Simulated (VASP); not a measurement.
Here is a VASP 6.6.1 calculation.

Contents of INCAR:

```
SYSTEM = Ca2ScC
ALGO = Normal
EDIFF = 1E-7
ENCUT = 520
GGA = PE
ISIF = 2
ISMEAR = 0
LASPH = .True.
LCHARG = .True.
LELF = .True.
LREAL = .False.
LVHAR = .True.
LWAVE = .False.
NBANDS = 45
NELM = 60
PREC = Accurate
SIGMA = 0.1
```

File KPOINTS:

```
k-points
0
Gamma
  4 4 2
  0 0 0
```

POSCAR

```
Ca2ScC
1.0
    5.2519753085      0.0000000000      0.0000000000
    0.0000000000      5.2519753085      0.0000000000
    0.0000000000      0.0000000000      8.1380051635
Ca Sc C
4 2 2
Direct
    0.1223000000      0.5000000000      0.5000000000
    0.5000000000      0.1223000000      0.0000000000
    0.8777000000      0.5000000000      0.5000000000
    0.5000000000      0.8777000000      0.0000000000
    0.0000000000      0.0000000000      0.2500000000
    0.0000000000      0.0000000000      0.7500000000
    0.5000000000      0.5000000000      0.0000000000
    0.5000000000      0.5000000000      0.5000000000
```

Potentials or basis: VASP PAW PBE potentials, release 64 (Ca_sv, Sc_sv, C).

Run with:

```bash
$ cat potpaw_PBE.64/Ca_sv/POTCAR potpaw_PBE.64/Sc_sv/POTCAR potpaw_PBE.64/C/POTCAR > POTCAR
$ mpirun -np 1 vasp_std > vasp.out
```

Problem. Estimate the band gap on the k mesh.

Solution. Zero (bands 35 and 36 overlap by 0.59 eV).

Problem. Predict the pressure.

Solution. 103.1 GPa.

Stress tensor (GPa, compression positive):
```
156.80   0.00   0.00
  0.00 156.80   0.00
  0.00   0.00  -4.24
```

Caveat: the k points lie up to 0.39 Å⁻¹ apart, too coarse for converged energies and pressures of a metal; atoms lie so close that the PAW spheres overlap strongly, which falsifies energies and pressures; forces of over 1 eV/Å act on the atoms, so gaps and moduli don't describe the material at rest.

Timing: the PBE single point behind this (8 atoms in its input) took 1.9 min (wall time) on one MPI rank of Intel Xeon 6975P-C (Granite Rapids). The host was shared with other jobs.
